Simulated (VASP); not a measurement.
# Ga3Se (P1) in VASP: notebook

The runs below take Ga3Se through single point, with PBE+D3(BJ).

Everything below comes from runs of VASP 6.6.1. Logs are shortened: lines on timing, memory, paths and dates and some standing lists are left out, and cuts for length are marked.

**1. The cell of the first run**

The typed cell holds 4 atoms: a = 4.334 Å, b = 4.473 Å, c = 4.371 Å, α = 90.02°, β = 89.98°, γ = 89.94°.

**2. Single point, PBE+D3(BJ)**

INCAR

```
SYSTEM = Ga3Se
ALGO = Normal
EDIFF = 1E-6
ENCUT = 500
GGA = PE
GGA_COMPAT = .False.
ISIF = 2
ISMEAR = -1
IVDW = 12
LASPH = .True.
LCHARG = .False.
LREAL = .False.
LWAVE = .False.
NBANDS = 30
NELM = 120
PREC = Accurate
SIGMA = 0.1
```

KPOINTS

```
k-points
0
Gamma
  4 4 4
  0 0 0
```

POSCAR

```
Ga3Se
1.0
    4.3340623905      0.0021763606      0.0006189649
    0.0021763606      4.4726107040     -0.0006688815
    0.0006189649     -0.0006688815      4.3706512051
Ga Se
3 1
Direct
    0.0008500000      0.5021400000      0.4971400000
    0.5029800000      0.0005700000      0.5061300000
    0.5008500000      0.4974000000      0.0063700000
    0.9934600000      0.0000500000      0.9935300000
```

Potentials or basis: VASP PAW PBE potentials, release 64 (Ga_d, Se).

Run with:

```
> cat potpaw_PBE.64/Ga_d/POTCAR potpaw_PBE.64/Se/POTCAR > POTCAR
> mpirun -np 1 vasp_std > vasp.out
```

OUTCAR:

```text
SYSTEM = Ga3Se
   EDIFF = 1E-6
   ENCUT = 500
   GGA = PE
   ISIF = 2
   ISMEAR = -1
   IVDW = 12
   LASPH = .True.
   LREAL = .False.
   NELM = 120
   PREC = Accurate
 IVDW          = 12

 ion  position               nearest neighbor table
   1  0.001  0.502  0.497-
   2  0.503  0.001  0.506-
   3  0.501  0.497  0.006-
   4  0.993  0.000  0.994-

  LATTYP: Found a triclinic cell.
 ALAT       =     6.2249515222
 B/A-ratio  =     0.6962404391
 C/A-ratio  =     0.7021181265
 COS(alpha) =     0.0002843556
 COS(beta)  =     0.0004153404
 COS(gamma) =     0.6955300404

  Lattice vectors:

 A1 = (   4.3318860299,  -4.4704343434,   0.0012878464)
 A2 = (   4.3340623905,   0.0021763606,   0.0006189649)
 A3 = (   0.0006189649,  -0.0006688815,   4.3706512051)

Analysis of symmetry for initial positions (statically):
=====================================================================
 Subroutine PRICEL returns:
 Original cell was already a primitive cell.

 Routine SETGRP: Setting up the symmetry group for a
 triclinic supercell.

 Subroutine GETGRP returns: Found  1 space group operations
 (whereof  1 operations were pure point group operations)
 out of a pool of  2 trial point group operations.

The static configuration has the point symmetry C_1 .

Analysis of symmetry for dynamics (positions and initial velocities):
=====================================================================
 Subroutine PRICEL returns:
 Original cell was already a primitive cell.

 Routine SETGRP: Setting up the symmetry group for a
 triclinic supercell.

 Subroutine GETGRP returns: Found  1 space group operations
 (whereof  1 operations were pure point group operations)
 out of a pool of  2 trial point group operations.

The dynamic configuration has the point symmetry C_1 .

 Subroutine INISYM returns: Found  1 space group operations
 (whereof  1 operations are pure point group operations),
 and found     1 'primitive' translations

----------------------------------------------------------------------------------------

                                     Primitive cell

  volume of cell :      84.7232

  direct lattice vectors                    reciprocal lattice vectors
     4.334062390  0.002176361  0.000618965     0.230730473 -0.000112278 -0.000032693
     0.002176361  4.472610704 -0.000668882    -0.000112278  0.223583123  0.000034233
     0.000618965 -0.000668882  4.370651205    -0.000032693  0.000034233  0.228798867

  length of vectors
     4.334062981  4.472611284  4.370651300     0.230730502  0.223583153  0.228798872

  position of ions in fractional coordinates (direct lattice)
     0.000850000  0.502140000  0.497140000
     0.502980000  0.000570000  0.506130000
     0.500850000  0.497400000  0.006370000
     0.993460000  0.000050000  0.993530000

  ion indices of the primitive-cell ions
   primitive index   ion index
                 1           1
                 2           2
                 3           3
                 4           4

----------------------------------------------------------------------------------------

 KPOINTS: k-points

Automatic generation of k-mesh.
 Grid dimensions read from file:
 generate k-points for:    4    4    4

 Generating k-lattice:

  Cartesian coordinates                     Fractional coordinates (reciprocal lattice)
     0.057682618 -0.000028069 -0.000008173     0.250000000  0.000000000 -0.000000000
    -0.000028069  0.055895781  0.000008558     0.000000000  0.250000000 -0.000000000
    -0.000008173  0.000008558  0.057199717    -0.000000000  0.000000000  0.250000000

  Length of vectors
     0.057682626  0.055895788  0.057199718

  Shift w.r.t. Gamma in fractional coordinates (k-lattice)
     0.000000000  0.000000000  0.000000000

 Subroutine IBZKPT returns following result:
 ===========================================

 Found     36 irreducible k-points:

 Following reciprocal coordinates:
            Coordinates               Weight
  0.000000  0.000000  0.000000      1.000000
  0.250000 -0.000000  0.000000      2.000000
  0.500000 -0.000000  0.000000      1.000000
  0.000000  0.250000 -0.000000      2.000000
  0.250000  0.250000 -0.000000      2.000000
  0.500000  0.250000  0.000000      2.000000
[... 16 lines left out ...]
  0.000000 -0.250000  0.250000      2.000000
  0.250000 -0.250000  0.250000      2.000000
 [... further k-points ...]
   k-points           NKPTS =     36   k-points in BZ     NKDIM =     36   number of bands    NBANDS=     30
   number of dos      NEDOS =    301   number of ions     NIONS =      4
   total plane-waves  NPLWV =  36864
   dimension x,y,z NGX =    32 NGY =   36 NGZ =   32
   dimension x,y,z NGXF=    64 NGYF=   72 NGZF=   64
   ions per type =               3   1
   NGX,Y,Z   is equivalent  to a cutoff of  12.27, 13.38, 12.17 a.u.
   NGXF,Y,Z  is equivalent  to a cutoff of  24.55, 26.76, 24.34 a.u.
 SYSTEM =  Ga3Se
   PREC   = accura    normal or accurate (medium, high low for compatibility)
   ISTART =      0    job   : 0-new  1-cont  2-samecut
   ICHARG =      2    charge: 1-file 2-atom 10-const
   ISPIN  =      1    spin polarized calculation?
   LNONCOLLINEAR =      F non collinear calculations
   LSORBIT =      F    spin-orbit coupling
   LASPH  =      T    aspherical Exc in radial PAW
   ENCUT  =  500.0 eV  36.75 Ry    6.06 a.u.   7.90  8.15  7.97*2*pi/ulx,y,z
   NELM   =    120;   NELMIN=  2; NELMDL= -5     # of ELM steps
   EDIFF  = 0.1E-05   stopping-criterion for ELM
   LREAL  =      F    real-space projection
   EDIFFG = 0.1E-04   stopping-criterion for IOM
   NSW    =      0    number of steps for IOM
   IBRION =     -1    ionic relax: 0-MD 1-quasi-New 2-CG
   NFREE  =      0    steps in history (QN), initial steepest desc. (CG)
   ISIF   =      2    stress and relaxation
   ISYM   =      2    0-nonsym 1-usesym 2-fastsym
   POTIM  = 0.5000    time-step for ionic-motion
   TEBEG  =    0.0;   TEEND  =   0.0 temperature during run
   PSTRESS=    0.0 pullay stress
   NELECT =      45.0000    total number of electrons
   NUPDOWN=      -1.0000    fix difference up-down
   EMIN   =  10.00;   EMAX   =-10.00  energy-range for DOS
   EFERMI =   0.00;   METHOD = LEGACY
   ISMEAR =    -1;   SIGMA  =   0.10  broadening in eV -4-tet -1-fermi 0-gaus
   EFERMI_NEDOS =   21; number of points for ismear=-14 and -15
   IALGO  =     38    algorithm
   IMIX   =      4    mixing-type and parameters
     AMIX     =   0.40;   BMIX     =  1.00
     AMIX_MAG =   1.60;   BMIX_MAG =  1.00
  volume/ion in A,a.u.               =      21.18       142.94
  Fermi-wavevector in a.u.,A,eV,Ry     =   1.325801  2.505400 23.915606  1.757747
  Thomas-Fermi vector in A             =   2.455235
   LORBIT       =      0    0 simple, 1 ext, 2 COOP (PROOUT), +10 PAW based schemes
   GGA     = PE    functional components
   LHFCALC =     F    Hartree Fock is set to
   AEXX    =    0.0000 exact exchange contribution
   IVDW    =    12    specifies the selected vdW correction
   LEPSILON=     F    determine dielectric tensor
   LRPA    =     F    only Hartree local field effects (RPA)
 non-spin polarized calculation
  energy-cutoff  :      500.00
  volume of cell :       84.72
 maximum number of plane-waves:      2200
   NGX = 15   NGY = 17   NGZ = 15

 number of electron      45.0000003 magnetization

 Free energy of the ion-electron system (eV)
  ---------------------------------------------------
  ext. energy  EPLUGINS =         0.00000000
  ---------------------------------------------------
  free energy    TOTEN  =       -12.38247332 eV

  energy without entropy =      -12.33024422  energy(sigma->0) =      -12.35635877

 E-fermi :   4.8879     XC(G=0): -10.3959

 val. band max:        4.8856099552   @ k =  -0.2500   0.2500   0.5000
 cond. band min:       4.9347501800   @ k =   0.2500  -0.0000   0.5000
 fundamental gap:      0.0491402248
 Fermi energy:         4.8878744298

 k-point     1 :       0.0000    0.0000    0.0000
  band No.  band energies     occupation
      1     -10.2003      2.00000
      2     -10.1954      2.00000
      3     -10.1653      2.00000
      4     -10.1572      2.00000
      5     -10.1394      2.00000
      6     -10.0906      2.00000
[... 22 lines left out ...]
     29      10.9149      0.00000
     30      11.9200      0.00000

 k-point     2 :       0.2500   -0.0000    0.0000
  band No.  band energies     occupation
      1     -10.1629      2.00000
      2     -10.1568      2.00000
      3     -10.1474      2.00000
      4     -10.1356      2.00000
      5     -10.1202      2.00000
      6     -10.0868      2.00000
[... 22 lines left out ...]
     29      12.0347      0.00000
     30      12.3131      0.00000

 k-point     3 :       0.5000   -0.0000    0.0000
  band No.  band energies     occupation
      1     -10.1340      2.00000
      2     -10.0985      2.00000
      3     -10.0879      2.00000
      4     -10.0784      2.00000
      5     -10.0762      2.00000
      6     -10.0752      2.00000
[... 22 lines left out ...]
     29       9.7154      0.00000
     30      11.0105      0.00000

 k-point     4 :       0.0000    0.2500   -0.0000
  band No.  band energies     occupation
      1     -10.1915      2.00000
      2     -10.1673      2.00000
      3     -10.1379      2.00000
      4     -10.1338      2.00000
      5     -10.1323      2.00000
      6     -10.0673      2.00000
[... 22 lines left out ...]
     29      12.2243      0.00000
     30      12.4028      0.00000

 k-point     5 :       0.2500    0.2500   -0.0000
  band No.  band energies     occupation
      1     -10.1595      2.00000
      2     -10.1465      2.00000
      3     -10.1210      2.00000
      4     -10.1180      2.00000
      5     -10.1126      2.00000
      6     -10.0703      2.00000
[... 22 lines left out ...]
     29      10.0327      0.00000
     30      10.6887      0.00000
[... 526 lines left out ...]
     29      11.4749      0.00000
     30      12.9265      0.00000

 k-point    22 :      -0.2500    0.5000    0.2500
  band No.  band energies     occupation
      1     -10.1685      2.00000
      2     -10.1504      2.00000
      3     -10.1128      2.00000
      4     -10.0961      2.00000
      5     -10.0760      2.00000
      6     -10.0687      2.00000
[... 22 lines left out ...]
     29      11.1455      0.00000
     30      11.2132      0.00000

 k-point    23 :       0.0000   -0.2500    0.2500
  band No.  band energies     occupation
      1     -10.1590      2.00000
      2     -10.1456      2.00000
      3     -10.1279      2.00000
      4     -10.1175      2.00000
      5     -10.1126      2.00000
      6     -10.0764      2.00000
[... 22 lines left out ...]
     29      10.1015      0.00000
     30      10.7165      0.00000

 k-point    24 :       0.2500   -0.2500    0.2500
  band No.  band energies     occupation
      1     -10.1640      2.00000
      2     -10.1450      2.00000
      3     -10.1136      2.00000
      4     -10.1023      2.00000
      5     -10.0946      2.00000
      6     -10.0847      2.00000
[... 22 lines left out ...]
     29      10.8576      0.00000
     30      12.8868      0.00000

 [... further k-points ...]

------------------------ aborting loop because EDIFF is reached ----------------------------------------

 Edisp (eV)   -1.20507

 E8    (eV) :    -0.5420

  FORCE on cell =-STRESS in cart. coord.  units (eV):
  Direction    XX          YY          ZZ          XY          YZ          ZX
  --------------------------------------------------------------------------------------
  -------------------------------------------------------------------------------------
  Total      -0.71205    -0.73874    -0.74928     0.00741    -0.00041    -0.00260
  in kB     -13.46529   -13.97015   -14.16947     0.14013    -0.00769    -0.04922
  external pressure =      -13.87 kB  Pullay stress =        0.00 kB

 VOLUME and BASIS-vectors are now :
 -----------------------------------------------------------------------------
  energy-cutoff  :      500.00
  volume of cell :       84.72
      direct lattice vectors                 reciprocal lattice vectors
     4.334062390  0.002176361  0.000618965     0.230730473 -0.000112278 -0.000032693
     0.002176361  4.472610704 -0.000668882    -0.000112278  0.223583123  0.000034233
     0.000618965 -0.000668882  4.370651205    -0.000032693  0.000034233  0.228798867

 POSITION                                       TOTAL-FORCE (eV/Angst)
 -----------------------------------------------------------------------------------
      0.00508      2.24555      2.17249         0.028803      0.000322      0.017885
      2.18026      0.00331      2.21243        -0.028601     -0.006227     -0.009154
      2.17180      2.22576      0.02782        -0.023121      0.007592     -0.017076
      4.30633      0.00172      4.34299         0.022919     -0.001687      0.008344
 -----------------------------------------------------------------------------------
    total drift:                               -0.000364     -0.000240      0.000430

  FREE ENERGIE OF THE ION-ELECTRON SYSTEM (eV)
  ---------------------------------------------------
  free  energy   TOTEN  =       -13.5875459020 eV

  energy  without entropy=      -13.5353168014  energy(sigma->0) =      -13.56143135
```

Wall time 29 s (1 thread of Intel Xeon 6975P-C (Granite Rapids), shared host); peak memory 0.23 GiB.

What came out:

| Quantity | Value |
| --- | --- |
| Free energy | -13.5875 eV |
| Pressure | -1.4 GPa |
| Largest force | 0.034 eV/Å |
| Dispersion energy per atom | -0.301 eV |

Forces on the atoms (eV/Å):
```
Ga   0.029  0.000  0.018
Ga  -0.029 -0.006 -0.009
Ga  -0.023  0.008 -0.017
Se   0.023 -0.002  0.008
```

Caveat: the k points lie up to 0.36 Å⁻¹ apart; pairwise dispersion overbinds metals, which lowers pressure and volume.

[end of part 1 of 2]
